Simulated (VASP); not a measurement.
# Ge5CN8 (Pm) in VASP: single point with PBE0

Aim: the single point of Ge5CN8 with PBE0.

Program: VASP 6.6.1. These are calculated values, not measurements. Logs are shortened: lines on timing, memory, paths and dates and some standing lists are left out, and cuts for length are marked.

## Step 1: The cell of the first run

Symmetry: Pm, No. 6, monoclinic system. The conventional cell has a = 7.652 Å, b = 3.023 Å, c = 7.771 Å, α = 90.00°, β = 118.67°, γ = 90.00°. Within 2.4 Å of Ge (site symmetry m) lie 4 N at 1.80 to 1.82 Å. Within 2.4 Å of Ge (site symmetry m) lie 4 N at 1.79 to 1.85 Å. Ge (site symmetry m) has 4 N at 1.79 to 1.85 Å within 2.4 Å. Within 2.5 Å of Ge (site symmetry m) lie 4 N at 1.85 to 1.86 Å. Ge (site symmetry m) has 4 N at 1.83 to 1.87 Å within 2.4 Å. C (site symmetry m) has 4 N at 1.41 to 1.78 Å within 1.9 Å. Within 2.4 Å of N (site symmetry m) lie 3 Ge at 1.80 to 1.86 Å. Within 1.9 Å of N (site symmetry m) lie 1 C at 1.41 Å and 2 Ge at 1.85 Å.

## Step 2: Single point, PBE0

File POSCAR:

```
Ge5CN8
1.0
    7.6520066608      0.0000000000      0.0561032567
    0.0000000000      3.0227074324      0.0000000000
   -3.7777741211      0.0000000000      6.7910071264
Ge C N
5 1 8
Direct
    0.5861404751      0.5000000000      0.8278334105
    0.8238260867      0.0000000000      0.2271395604
    0.7506826413      0.0000000000      0.5838923093
    0.2491679322      0.5000000000      0.3992378761
    0.1746844534      0.5000000000      0.7950566446
    0.4283770251      0.0000000000      0.1988541762
    0.3222414693      0.5000000000      0.6629271546
    0.6370583240      0.0000000000      0.3139394838
    0.6613618095      0.5000000000      0.6385774129
    0.6881840526      0.0000000000      0.9646389240
    0.0212405258      0.0000000000      0.7203783624
    0.9750185765      0.5000000000      0.3069853234
    0.3132208681      0.0000000000      0.3005733505
    0.3687957606      0.5000000000      0.0599660112
```

File INCAR.step1:

```
ALGO = Normal
EDIFF = 1E-5
ENCUT = 520
GGA = PE
ISIF = 2
ISMEAR = 0
KPAR = 8
LASPH = True
LREAL = False
LWAVE = True
NBANDS = 70
NELM = 60
PREC = Accurate
SIGMA = 0.01
```

File INCAR.step2:

```
AEXX = 0.25
ALGO = Normal
EDIFF = 1E-7
ENCUT = 520
GGA = PE
ISIF = 2
ISMEAR = 0
ISTART = 1
KPAR = 8
LASPH = True
LCHARG = True
LHFCALC = True
LREAL = False
LVHAR = True
LWAVE = False
NBANDS = 70
NELM = 60
PREC = Accurate
PRECFOCK = Fast
SIGMA = 0.01
```

File KPOINTS:

```
k-points
0
Gamma
  2 6 2
```

Potentials or basis: VASP PAW PBE potentials, release 64 (Ge_d, C, N).

The run is started by

```console
> cat potpaw_PBE.64/Ge_d/POTCAR potpaw_PBE.64/C/POTCAR potpaw_PBE.64/N/POTCAR > POTCAR
> cp INCAR.step1 INCAR
> mpirun -np 8 vasp_std > vasp.out
> cp INCAR.step2 INCAR
> mpirun -np 8 vasp_std > vasp.out
```

OUTCAR:

```text
AEXX = 0.25
   EDIFF = 1E-7
   ENCUT = 520
   GGA = PE
   ISIF = 2
   ISMEAR = 0
   ISTART = 1
   LASPH = True
   LHFCALC = True
   LREAL = False
   NELM = 60
   PREC = Accurate
   PRECFOCK = Fast

 ion  position               nearest neighbor table
   1  0.586  0.500  0.828-  10 1.80  10 1.80   7 1.80   9 1.82
   2  0.824  0.000  0.227-  10 1.79  12 1.82  12 1.82   8 1.85
   3  0.751  0.000  0.584-   9 1.79   9 1.79  11 1.82   8 1.85
   4  0.249  0.500  0.399-   7 1.85  12 1.86  13 1.86  13 1.86
   5  0.175  0.500  0.795-  11 1.83  11 1.83   7 1.86  14 1.87
   6  0.428  0.000  0.199-   8 1.41  13 1.44  14 1.78  14 1.78
   7  0.322  0.500  0.663-   1 1.80   4 1.85   5 1.86
   8  0.637  0.000  0.314-   6 1.41   3 1.85   2 1.85
   9  0.661  0.500  0.639-   3 1.79   3 1.79   1 1.82
  10  0.688  0.000  0.965-   2 1.79   1 1.80   1 1.80
  11  0.021  0.000  0.720-   3 1.82   5 1.83   5 1.83
  12  0.975  0.500  0.307-   2 1.82   2 1.82   4 1.86
  13  0.313  0.000  0.301-   6 1.44   4 1.86   4 1.86
  14  0.369  0.500  0.060-   6 1.78   6 1.78   5 1.87

  LATTYP: Found a simple monoclinic cell.
 ALAT       =     7.6522123280
 B/A-ratio  =     0.3950109201
 C/A-ratio  =     1.0155309970
 COS(beta)  =    -0.4797136998

  Lattice vectors:

 A1 = (   7.6520066608,   0.0000000000,   0.0561032567)
 A2 = (   0.0000000000,   3.0227074324,   0.0000000000)
 A3 = (  -3.7777741211,   0.0000000000,   6.7910071264)

Analysis of symmetry for initial positions (statically):
=====================================================================
 Subroutine PRICEL returns:
 Original cell was already a primitive cell.

 Routine SETGRP: Setting up the symmetry group for a
 simple monoclinic supercell.

 Subroutine GETGRP returns: Found  2 space group operations
 (whereof  2 operations were pure point group operations)
 out of a pool of  4 trial point group operations.

The static configuration has the point symmetry C_1h.

Analysis of symmetry for dynamics (positions and initial velocities):
=====================================================================
 Subroutine PRICEL returns:
 Original cell was already a primitive cell.

 Routine SETGRP: Setting up the symmetry group for a
 simple monoclinic supercell.

 Subroutine GETGRP returns: Found  2 space group operations
 (whereof  2 operations were pure point group operations)
 out of a pool of  4 trial point group operations.

The dynamic configuration has the point symmetry C_1h.

 Subroutine INISYM returns: Found  2 space group operations
 (whereof  2 operations are pure point group operations),
 and found     1 'primitive' translations

----------------------------------------------------------------------------------------

                                     Primitive cell

  volume of cell :     157.7151

  direct lattice vectors                    reciprocal lattice vectors
     7.652006661  0.000000000  0.056103257     0.130153825  0.000000000  0.072403363
     0.000000000  3.022707432  0.000000000     0.000000000  0.330829239  0.000000000
    -3.777774121  0.000000000  6.791007126    -0.001075253  0.000000000  0.146655410

  length of vectors
     7.652212328  3.022707432  7.771058815     0.148937118  0.330829239  0.146659352

  position of ions in fractional coordinates (direct lattice)
     0.586140475  0.500000000  0.827833410
     0.823826087  0.000000000  0.227139560
     0.750682641  0.000000000  0.583892309
     0.249167932  0.500000000  0.399237876
     0.174684453  0.500000000  0.795056645
     0.428377025  0.000000000  0.198854176
     0.322241469  0.500000000  0.662927155
     0.637058324  0.000000000  0.313939484
     0.661361810  0.500000000  0.638577413
     0.688184053  0.000000000  0.964638924
     0.021240526  0.000000000  0.720378362
     0.975018576  0.500000000  0.306985323
     0.313220868  0.000000000  0.300573351
     0.368795761  0.500000000  0.059966011

  ion indices of the primitive-cell ions
   primitive index   ion index
                 1           1
                 2           2
                 3           3
                 4           4
                 5           5
                 6           6
                 7           7
                 8           8
                 9           9
                10          10
                11          11
                12          12
                13          13
                14          14

----------------------------------------------------------------------------------------

 KPOINTS: k-points

Automatic generation of k-mesh.
 Grid dimensions read from file:
 generate k-points for:    2    6    2

 Generating k-lattice:

  Cartesian coordinates                     Fractional coordinates (reciprocal lattice)
     0.065076912  0.000000000  0.036201681     0.500000000  0.000000000  0.000000000
     0.000000000  0.055138207  0.000000000     0.000000000  0.166666667  0.000000000
    -0.000537627  0.000000000  0.073327705    -0.000000000  0.000000000  0.500000000

  Length of vectors
     0.074468559  0.055138207  0.073329676

  Shift w.r.t. Gamma in fractional coordinates (k-lattice)
     0.000000000  0.000000000  0.000000000

 Subroutine IBZKPT returns following result:
 ===========================================

 Found     16 irreducible k-points:

 Following reciprocal coordinates:
            Coordinates               Weight
  0.000000  0.000000  0.000000      1.000000
  0.500000  0.000000  0.000000      1.000000
  0.000000  0.166667  0.000000      2.000000
  0.500000  0.166667  0.000000      2.000000
  0.000000  0.333333  0.000000      2.000000
  0.500000  0.333333  0.000000      2.000000
[... 8 lines left out ...]
  0.000000  0.500000  0.500000      1.000000
  0.500000  0.500000  0.500000      1.000000
   k-points           NKPTS =     16   k-points in BZ     NKDIM =     24   number of bands    NBANDS=     70
   number of dos      NEDOS =    301   number of ions     NIONS =     14
   total plane-waves  NPLWV =  86400
   dimension x,y,z NGX =    60 NGY =   24 NGZ =   60
   dimension x,y,z NGXF=   120 NGYF=   48 NGZF=  120
   ions per type =               5   1   8
   NGX,Y,Z   is equivalent  to a cutoff of  13.04, 13.20, 12.84 a.u.
   NGXF,Y,Z  is equivalent  to a cutoff of  26.07, 26.40, 25.67 a.u.
 SYSTEM =  unknown system
   PREC   = accura    normal or accurate (medium, high low for compatibility)
   ISTART =      1    job   : 0-new  1-cont  2-samecut
   ICHARG =      0    charge: 1-file 2-atom 10-const
   ISPIN  =      1    spin polarized calculation?
   LNONCOLLINEAR =      F non collinear calculations
   LSORBIT =      F    spin-orbit coupling
   LASPH  =      T    aspherical Exc in radial PAW
   ENCUT  =  520.0 eV  38.22 Ry    6.18 a.u.  14.23  5.62 14.45*2*pi/ulx,y,z
   NELM   =     60;   NELMIN=  2; NELMDL=  0     # of ELM steps
   EDIFF  = 0.1E-06   stopping-criterion for ELM
   LREAL  =      F    real-space projection
   EDIFFG = 0.1E-05   stopping-criterion for IOM
   NSW    =      0    number of steps for IOM
   IBRION =     -1    ionic relax: 0-MD 1-quasi-New 2-CG
   NFREE  =      0    steps in history (QN), initial steepest desc. (CG)
   ISIF   =      2    stress and relaxation
   ISYM   =      3    0-nonsym 1-usesym 2-fastsym
   POTIM  = 0.5000    time-step for ionic-motion
   TEBEG  =    0.0;   TEEND  =   0.0 temperature during run
   PSTRESS=    0.0 pullay stress
   NELECT =     114.0000    total number of electrons
   NUPDOWN=      -1.0000    fix difference up-down
   EMIN   =  10.00;   EMAX   =-10.00  energy-range for DOS
   EFERMI =   0.00;   METHOD = LEGACY
   ISMEAR =     0;   SIGMA  =   0.01  broadening in eV -4-tet -1-fermi 0-gaus
   EFERMI_NEDOS =   21; number of points for ismear=-14 and -15
   IALGO  =     38    algorithm
   IMIX   =      1    mixing-type and parameters
     AMIX     =   0.40;   BMIX     =  1.00
     AMIX_MAG =   1.60;   BMIX_MAG =  1.00
  volume/ion in A,a.u.               =      11.27        76.02
  Fermi-wavevector in a.u.,A,eV,Ry     =   1.469215  2.776414 29.369433  2.158592
  Thomas-Fermi vector in A             =   2.584619
   LORBIT       =      0    0 simple, 1 ext, 2 COOP (PROOUT), +10 PAW based schemes
   GGA     = PE    functional components
   LHFCALC =     T    Hartree Fock is set to
   PRECFOCK=fast      Normal, Fast or Accurate (Low or Medium for compatibility)
   ENCUT4O =  -1.0   cutoff for four orbital integrals eV
   NKREDX  =     1    reduce k-point grid by
   NKREDY  =     1    reduce k-point grid by
   NKREDZ  =     1    reduce k-point grid by
   AEXX    =    0.2500 exact exchange contribution
   HFSCREEN=    0.0000 screening length (either q_TF or 0.3 A-1)
   HFSCREENC=   0.0000 screening length for correlation (either q_TF or 0.3 A-1)
   ENCUTFOCK=  -1.0 apply spherical cutoff to Coloumb kernel
   IVDW    =     0    specifies the selected vdW correction
   LEPSILON=     F    determine dielectric tensor
   LRPA    =     F    only Hartree local field effects (RPA)
 non-spin polarized calculation
 Gauss-broadening in eV      SIGMA  =   0.01
  energy-cutoff  :      520.00
  volume of cell :      157.72
 maximum number of plane-waves:      4271
 NGX is ok and might be reduce to    60
  NGX = 36; NGY = 14; NGZ = 36

 number of electron     113.9999958 magnetization

 Free energy of the ion-electron system (eV)
  ---------------------------------------------------
  ext. energy  EPLUGINS =         0.00000000
  ---------------------------------------------------
  free energy    TOTEN  =      -125.08622715 eV

  energy without entropy =     -125.08622715  energy(sigma->0) =     -125.08622715

 E-fermi :   4.3397     XC(G=0):  -8.7213

 val. band max:        4.2274483821   @ k =   0.0000   0.1667   0.0000
 cond. band min:       7.5274876911   @ k =   0.0000   0.0000   0.0000
 fundamental gap:      3.3000393090
 Fermi energy:         4.3397339408

 k-point     1 :       0.0000    0.0000    0.0000
  band No.  band energies     occupation
      1     -23.4078      2.00000
      2     -23.2792      2.00000
      3     -23.2584      2.00000
      4     -23.1995      2.00000
      5     -23.1454      2.00000
      6     -23.1340      2.00000
[... 61 lines left out ...]
     68      14.0142      0.00000
     69      14.4752      0.00000

 k-point     2 :       0.5000    0.0000    0.0000
  band No.  band energies     occupation
      1     -23.4077      2.00000
      2     -23.2790      2.00000
      3     -23.2584      2.00000
      4     -23.1995      2.00000
      5     -23.1454      2.00000
      6     -23.1352      2.00000
[... 61 lines left out ...]
     68      13.4349      0.00000
     69      14.2642      0.00000

 k-point     3 :       0.0000    0.1667    0.0000
  band No.  band energies     occupation
      1     -23.3843      2.00000
      2     -23.2830      2.00000
      3     -23.2668      2.00000
      4     -23.2085      2.00000
      5     -23.1423      2.00000
      6     -23.1104      2.00000
[... 925 lines left out ...]
     68      13.7667      0.00000
     69      13.9187      0.00000

 k-point    16 :       0.5000    0.5000    0.5000
  band No.  band energies     occupation
      1     -23.3468      2.00000
      2     -23.3111      2.00000
      3     -23.2463      2.00000
      4     -23.2350      2.00000
      5     -23.1321      2.00000
      6     -23.0786      2.00000
[... 61 lines left out ...]
     68      13.3360      0.00000
     69      13.8280      0.00000
 [bands above 69 left out]

------------------------ aborting loop because EDIFF is reached ----------------------------------------

  FORCE on cell =-STRESS in cart. coord.  units (eV):
  Direction    XX          YY          ZZ          XY          YZ          ZX
  --------------------------------------------------------------------------------------
  -------------------------------------------------------------------------------------
  Total       -1.7738655     -2.6904180     -2.0628574      0.0000000      0.0000000     -0.0503113
  in kB      -18.0201297    -27.3310918    -20.9559053      0.0000000      0.0000000     -0.5110960
  external PRESSURE =     -22.1023756 kB  Pullay stress =       0.0000000 kB

 VOLUME and BASIS-vectors are now :
 -----------------------------------------------------------------------------
  energy-cutoff  :      520.00
  volume of cell :      157.72
      direct lattice vectors                 reciprocal lattice vectors
     7.652006661  0.000000000  0.056103257     0.130153825  0.000000000  0.072403363
     0.000000000  3.022707432  0.000000000     0.000000000  0.330829239  0.000000000
    -3.777774121  0.000000000  6.791007126    -0.001075253  0.000000000  0.146655410

 POSITION                                       TOTAL-FORCE (eV/Angst)
 -----------------------------------------------------------------------------------
      1.35778      1.51135      5.65471         0.042777      0.000000     -0.045463
      5.44584      0.00000      1.58873        -0.037083      0.000000     -0.004680
      3.53842      0.00000      4.00733        -0.083938      0.000000     -0.066341
      0.39840      1.51135      2.72521         0.029334      0.000000     -0.032630
     -1.66686      1.51135      5.40904         0.028138      0.000000     -0.105018
      2.52672      0.00000      1.37445        -0.007749      0.000000     -0.307552
     -0.03860      1.51135      4.52002         0.029938      0.000000      0.043742
      3.68878      0.00000      2.16771         0.097571      0.000000      0.075435
      2.64834      1.51135      4.37369         0.069828      0.000000      0.044504
      1.62180      0.00000      6.58948        -0.073084      0.000000     -0.019176
     -2.55889      0.00000      4.89329         0.051259      0.000000      0.056258
      6.30113      1.51135      2.13944        -0.016498      0.000000     -0.048438
      1.26127      0.00000      2.05877        -0.057532      0.000000      0.121052
      2.59549      1.51135      0.42792        -0.072963      0.000000      0.288306
 -----------------------------------------------------------------------------------
    total drift:                               -0.000529     -0.000000     -0.000660

  FREE ENERGIE OF THE ION-ELECTRON SYSTEM (eV)
  ---------------------------------------------------
  free  energy   TOTEN  =      -125.0862271492 eV

  energy  without entropy=     -125.0862271492  energy(sigma->0) =     -125.08622715
```

Run time: 37 min. Hardware: 8 MPI ranks of Intel Xeon 6975P-C (Granite Rapids), shared host; peak memory 0.49 GiB.

What came out:

```
Free energy            : -125.0862 eV
Pressure               : -2.2 GPa
Largest force          : 0.308 eV/Å
Band gap on the k mesh : 3.30 eV (least direct gap 3.36 eV)
```

Forces on the atoms (eV/Å):
```
Ge   0.043  0.000 -0.045
Ge  -0.037  0.000 -0.005
Ge  -0.084  0.000 -0.066
Ge   0.029  0.000 -0.033
Ge   0.028  0.000 -0.105
C   -0.008  0.000 -0.308
N    0.030  0.000  0.044
N    0.098  0.000  0.075
N    0.070  0.000  0.045
N   -0.073  0.000 -0.019
N    0.051  0.000  0.056
N   -0.016  0.000 -0.048
N   -0.058  0.000  0.121
N   -0.073  0.000  0.288
```

Caveat: the k points lie up to 0.47 Å⁻¹ apart; the PAW data sets were made with another functional, which shifts forces and pressure a little.
